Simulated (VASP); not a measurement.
# Ta (Im-3m) in VASP: single point with PBE

Aim: the single point of Ta with PBE.

Program: VASP 6.6.1. These are calculated values, not measurements. Logs are shortened: lines on timing, memory, paths and dates and some standing lists are left out, and cuts for length are marked.

### Step 1. The cell of the first run

It takes space group Im-3m (No. 229, cubic). Conventional cell: a = 3.321 Å, b = 3.321 Å, c = 3.321 Å, α = 90.00°, β = 90.00°, γ = 90.00°. Ta (site symmetry m-3m) has 14 Ta at 2.88 to 3.32 Å within 3.8 Å.

### Step 2. Single point, PBE

The input, INCAR:

```
SYSTEM = Ta
  ALGO = Normal
  EDIFF = 1E-6
  ENCUT = 500
  GGA = PE
  GGA_COMPAT = .False.
  ISIF = 2
  ISMEAR = 1
  LASPH = .True.
  LCHARG = .False.
  LREAL = .False.
  LWAVE = .False.
  NBANDS = 12
  NELM = 120
  PREC = Accurate
  SIGMA = 0.1
```

The input, KPOINTS:

```
k-points
0
Gamma
  16 16 16
  0 0 0
```

The input, POSCAR:

```
Ta
1.0
   -1.6603688878      1.6603688878      1.6603688878
    1.6603688878     -1.6603688878      1.6603688878
    1.6603688878      1.6603688878     -1.6603688878
Ta
1
Direct
    0.0000000000      0.0000000000      0.0000000000
```

Potentials or basis: VASP PAW PBE potentials, release 64 (Ta_pv).

On the command line:

```console
$ cat potpaw_PBE.64/Ta_pv/POTCAR > POTCAR
$ mpirun -np 1 vasp_std > vasp.out
```

OUTCAR:

```text
SYSTEM = Ta
   EDIFF = 1E-6
   ENCUT = 500
   GGA = PE
   ISIF = 2
   ISMEAR = 1
   LASPH = .True.
   LREAL = .False.
   NELM = 120
   PREC = Accurate

 ion  position               nearest neighbor table
   1  0.000  0.000  0.000-

  LATTYP: Found a body centered cubic cell.
 ALAT       =     3.3207377756

  Lattice vectors:

 A1 = (  -1.6603688878,   1.6603688878,   1.6603688878)
 A2 = (   1.6603688878,  -1.6603688878,   1.6603688878)
 A3 = (   1.6603688878,   1.6603688878,  -1.6603688878)

Analysis of symmetry for initial positions (statically):
=====================================================================
 Subroutine PRICEL returns:
 Original cell was already a primitive cell.

 Routine SETGRP: Setting up the symmetry group for a
 body centered cubic supercell.

 Subroutine GETGRP returns: Found 48 space group operations
 (whereof 48 operations were pure point group operations)
 out of a pool of 48 trial point group operations.

The static configuration has the point symmetry O_h .

Analysis of symmetry for dynamics (positions and initial velocities):
=====================================================================
 Subroutine PRICEL returns:
 Original cell was already a primitive cell.

 Routine SETGRP: Setting up the symmetry group for a
 body centered cubic supercell.

 Subroutine GETGRP returns: Found 48 space group operations
 (whereof 48 operations were pure point group operations)
 out of a pool of 48 trial point group operations.

The dynamic configuration has the point symmetry O_h .

 Subroutine INISYM returns: Found 48 space group operations
 (whereof 48 operations are pure point group operations),
 and found     1 'primitive' translations

----------------------------------------------------------------------------------------

                                     Primitive cell

  volume of cell :      18.3094

  direct lattice vectors                    reciprocal lattice vectors
    -1.660368888  1.660368888  1.660368888     0.000000000  0.301137900  0.301137900
     1.660368888 -1.660368888  1.660368888     0.301137900  0.000000000  0.301137900
     1.660368888  1.660368888 -1.660368888     0.301137900  0.301137900  0.000000000

  length of vectors
     2.875843273  2.875843273  2.875843273     0.425873302  0.425873302  0.425873302

  position of ions in fractional coordinates (direct lattice)
     0.000000000  0.000000000  0.000000000

  ion indices of the primitive-cell ions
   primitive index   ion index
                 1           1

----------------------------------------------------------------------------------------

 KPOINTS: k-points

Automatic generation of k-mesh.
 Grid dimensions read from file:
 generate k-points for:   16   16   16

 Generating k-lattice:

  Cartesian coordinates                     Fractional coordinates (reciprocal lattice)
     0.000000000  0.018821119  0.018821119     0.062500000  0.000000000  0.000000000
     0.018821119  0.000000000  0.018821119     0.000000000  0.062500000  0.000000000
     0.018821119  0.018821119  0.000000000     0.000000000  0.000000000  0.062500000

  Length of vectors
     0.026617081  0.026617081  0.026617081

  Shift w.r.t. Gamma in fractional coordinates (k-lattice)
     0.000000000  0.000000000  0.000000000

 Subroutine IBZKPT returns following result:
 ===========================================

 Found    145 irreducible k-points:

 Following reciprocal coordinates:
            Coordinates               Weight
  0.000000  0.000000  0.000000      1.000000
  0.062500  0.000000  0.000000     12.000000
  0.125000  0.000000  0.000000     12.000000
  0.187500  0.000000  0.000000     12.000000
  0.250000  0.000000  0.000000     12.000000
  0.312500  0.000000  0.000000     12.000000
[... 16 lines left out ...]
  0.187500  0.187500  0.000000     24.000000
  0.250000  0.187500  0.000000     48.000000
 [... further k-points ...]
   k-points           NKPTS =    145   k-points in BZ     NKDIM =    145   number of bands    NBANDS=     12
   number of dos      NEDOS =    301   number of ions     NIONS =      1
   total plane-waves  NPLWV =  13824
   dimension x,y,z NGX =    24 NGY =   24 NGZ =   24
   dimension x,y,z NGXF=    48 NGYF=   48 NGZF=   48
   ions per type =               1
   NGX,Y,Z   is equivalent  to a cutoff of  13.87, 13.87, 13.87 a.u.
   NGXF,Y,Z  is equivalent  to a cutoff of  27.75, 27.75, 27.75 a.u.
 SYSTEM =  Ta
   PREC   = accura    normal or accurate (medium, high low for compatibility)
   ISTART =      0    job   : 0-new  1-cont  2-samecut
   ICHARG =      2    charge: 1-file 2-atom 10-const
   ISPIN  =      1    spin polarized calculation?
   LNONCOLLINEAR =      F non collinear calculations
   LSORBIT =      F    spin-orbit coupling
   LASPH  =      T    aspherical Exc in radial PAW
   ENCUT  =  500.0 eV  36.75 Ry    6.06 a.u.   5.24  5.24  5.24*2*pi/ulx,y,z
   NELM   =    120;   NELMIN=  2; NELMDL= -5     # of ELM steps
   EDIFF  = 0.1E-05   stopping-criterion for ELM
   LREAL  =      F    real-space projection
   EDIFFG = 0.1E-04   stopping-criterion for IOM
   NSW    =      0    number of steps for IOM
   IBRION =     -1    ionic relax: 0-MD 1-quasi-New 2-CG
   NFREE  =      0    steps in history (QN), initial steepest desc. (CG)
   ISIF   =      2    stress and relaxation
   ISYM   =      2    0-nonsym 1-usesym 2-fastsym
   POTIM  = 0.5000    time-step for ionic-motion
   TEBEG  =    0.0;   TEEND  =   0.0 temperature during run
   PSTRESS=    0.0 pullay stress
   NELECT =      11.0000    total number of electrons
   NUPDOWN=      -1.0000    fix difference up-down
   EMIN   =  10.00;   EMAX   =-10.00  energy-range for DOS
   EFERMI =   0.00;   METHOD = LEGACY
   ISMEAR =     1;   SIGMA  =   0.10  broadening in eV -4-tet -1-fermi 0-gaus
   EFERMI_NEDOS =   21; number of points for ismear=-14 and -15
   IALGO  =     38    algorithm
   IMIX   =      4    mixing-type and parameters
     AMIX     =   0.40;   BMIX     =  1.00
     AMIX_MAG =   1.60;   BMIX_MAG =  1.00
  volume/ion in A,a.u.               =      18.31       123.56
  Fermi-wavevector in a.u.,A,eV,Ry     =   1.381384  2.610438 25.962940  1.908222
  Thomas-Fermi vector in A             =   2.506173
   LORBIT       =      0    0 simple, 1 ext, 2 COOP (PROOUT), +10 PAW based schemes
   GGA     = PE    functional components
   LHFCALC =     F    Hartree Fock is set to
   AEXX    =    0.0000 exact exchange contribution
   IVDW    =     0    specifies the selected vdW correction
   LEPSILON=     F    determine dielectric tensor
   LRPA    =     F    only Hartree local field effects (RPA)
 non-spin polarized calculation
 Methfessel and Paxton  Order N= 1 SIGMA  =   0.10
  energy-cutoff  :      500.00
  volume of cell :       18.31
 maximum number of plane-waves:       476
 NGX is ok and might be reduce to    24

 number of electron      11.0000000 magnetization

 Free energy of the ion-electron system (eV)
  ---------------------------------------------------
  ext. energy  EPLUGINS =         0.00000000
  ---------------------------------------------------
  free energy    TOTEN  =       -11.80888784 eV

  energy without entropy =      -11.80861574  energy(sigma->0) =      -11.80879714

 E-fermi :   5.3328     XC(G=0): -12.5358

 val. band max:        5.3133483626   @ k =   0.3125   0.0625   0.0625
 cond. band min:       5.3385374868   @ k =  -0.1875   0.2500   0.1250
 fundamental gap:      0.0251891242
 Fermi energy:         5.3327583649

 k-point     1 :       0.0000    0.0000    0.0000
  band No.  band energies     occupation
      1     -27.7906      2.00000
      2     -27.7906      2.00000
      3     -27.7906      2.00000
      4      -2.4987      2.00000
      5       6.0844     -0.00000
      6       6.0844     -0.00000
      7       6.0844     -0.00000
      8       9.3002      0.00000
      9       9.3002      0.00000
     10      19.9833      0.00000
     11      20.2886      0.00000
     12      20.2886      0.00000

 k-point     2 :       0.0625    0.0000    0.0000
  band No.  band energies     occupation
      1     -27.8365      2.00000
      2     -27.8048      2.00000
      3     -27.7908      2.00000
      4      -2.3274      2.00000
      5       5.9732     -0.00000
      6       6.0521     -0.00000
      7       6.2518     -0.00000
      8       9.1208      0.00000
      9       9.3006      0.00000
     10      19.9838      0.00000
     11      20.4420      0.00000
     12      20.5895      0.00000

 k-point     3 :       0.1250    0.0000    0.0000
  band No.  band energies     occupation
      1     -27.9655      2.00000
      2     -27.8449      2.00000
      3     -27.7915      2.00000
      4      -1.8354      2.00000
      5       5.6732     -0.00002
      6       5.9088     -0.00000
      7       6.7477     -0.00000
      8       8.7801      0.00000
      9       9.3136      0.00000
     10      19.9828      0.00000
     11      20.8006      0.00000
     12      21.4551      0.00000
[... 286 lines left out ...]
 k-point    23 :       0.1875    0.1875    0.0000
  band No.  band energies     occupation
      1     -28.5550      2.00000
      2     -28.0596      2.00000
      3     -27.8717      2.00000
      4       1.0037      2.00000
      5       4.3941      2.00000
      6       4.7419      2.00000
      7       8.4089      0.00000
      8      10.0413      0.00000
      9      10.5530      0.00000
     10      19.3338      0.00000
     11      19.9969      0.00000
     12      21.7686      0.00000

 k-point    24 :       0.2500    0.1875    0.0000
  band No.  band energies     occupation
      1     -28.6652      2.00000
      2     -28.1528      2.00000
      3     -27.8864      2.00000
      4       1.6836      2.00000
      5       4.1305      2.00000
      6       4.7575      2.00000
      7       8.6560      0.00000
      8      10.1151      0.00000
      9      11.9622      0.00000
     10      17.9557      0.00000
     11      19.9884      0.00000
     12      20.7257      0.00000

 [... further k-points ...]

------------------------ aborting loop because EDIFF is reached ----------------------------------------

  FORCE on cell =-STRESS in cart. coord.  units (eV):
  Direction    XX          YY          ZZ          XY          YZ          ZX
  --------------------------------------------------------------------------------------
  -------------------------------------------------------------------------------------
  Total        0.0074067      0.0074067      0.0074067      0.0000000      0.0000000     -0.0000000
  in kB        0.6481333      0.6481333      0.6481333      0.0000000      0.0000000     -0.0000000
  external PRESSURE =       0.6481333 kB  Pullay stress =       0.0000000 kB

 VOLUME and BASIS-vectors are now :
 -----------------------------------------------------------------------------
  energy-cutoff  :      500.00
  volume of cell :       18.31
      direct lattice vectors                 reciprocal lattice vectors
    -1.660368888  1.660368888  1.660368888     0.000000000  0.301137900  0.301137900
     1.660368888 -1.660368888  1.660368888     0.301137900  0.000000000  0.301137900
     1.660368888  1.660368888 -1.660368888     0.301137900  0.301137900  0.000000000

 POSITION                                       TOTAL-FORCE (eV/Angst)
 -----------------------------------------------------------------------------------
      0.00000      0.00000      0.00000        -0.000000      0.000000     -0.000000
 -----------------------------------------------------------------------------------
    total drift:                                0.000000      0.000000      0.000000

  FREE ENERGIE OF THE ION-ELECTRON SYSTEM (eV)
  ---------------------------------------------------
  free  energy   TOTEN  =       -11.8088878401 eV

  energy  without entropy=      -11.8086157409  energy(sigma->0) =      -11.80879714
```

Wall time 16 s (1 thread of Intel Xeon 8481C, shared host); peak memory 0.16 GiB.

What came out:

| Property | Result |
| --- | --- |
| Free energy | -11.8089 eV |
| Pressure | 0.1 GPa |
| Band gap on the k mesh | zero (an odd number of electrons rules out a gap without spin polarisation) |

Caveat: spin-orbit coupling is left out, which moves the levels of the heavy elements.

The gap in the log of VASP goes by the Fermi energy; the results here count the filled bands.